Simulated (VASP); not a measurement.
Write the native input for VASP 6.6.1 that does the following.

```yaml
Task: single point
Functional: RPBE
Potentials_or_basis: VASP PAW PBE potentials, release 64 (Fe)
Cutoff: 520 eV
k_mesh: 12 × 12 × 12
Occupations: fermi-dirac, width 0.1 eV
Spin: no spin polarisation
Dipole_correction: no
Further_INCAR_settings: ALGO = Normal; EDIFF = 1e-07; NBANDS = 15
```

The structure of Fe lies in POSCAR:

```
Fe
1.0
    0.0000000000      2.5529795978      2.5529795978
    2.5529795978      0.0000000000      2.5529795978
    2.5529795978      2.5529795978      0.0000000000
Fe
2
Direct
    0.1250000000      0.1250000000      0.1250000000
    0.8750000000      0.8750000000      0.8750000000
```

This cell differs from its parent crystal: volume scaled by 1.12.

One way to write it, as run:

INCAR

```
SYSTEM = Fe
  ALGO = Normal
  EDIFF = 1E-7
  ENCUT = 520
  GGA = RP
  ISIF = 2
  ISMEAR = -1
  LASPH = .True.
  LCHARG = .False.
  LREAL = .False.
  LWAVE = .False.
  NBANDS = 15
  NELM = 100
  PREC = Accurate
  SIGMA = 0.1
```

KPOINTS

```
k-points
0
Gamma
  12 12 12
  0 0 0
```

Potentials or basis: VASP PAW PBE potentials, release 64 (Fe).

The run is started by

```console
$ cat potpaw_PBE.64/Fe/POTCAR > POTCAR
$ mpirun -np 1 vasp_std > vasp.out
```

It gave:

- Pressure: -13.0 GPa
- Band gap on the k mesh: zero (band 8 reaches 2.85 eV, above the bottom of band 9 at 2.30 eV)

Caveat: the PAW data sets were made with another functional, which shifts forces and pressure a little; the run has no spin polarisation.

Wall time 16 s on 1 thread of Intel(R) Xeon(R) 6975P-C (Granite Rapids) (shared host), peak memory 0.17 GiB.
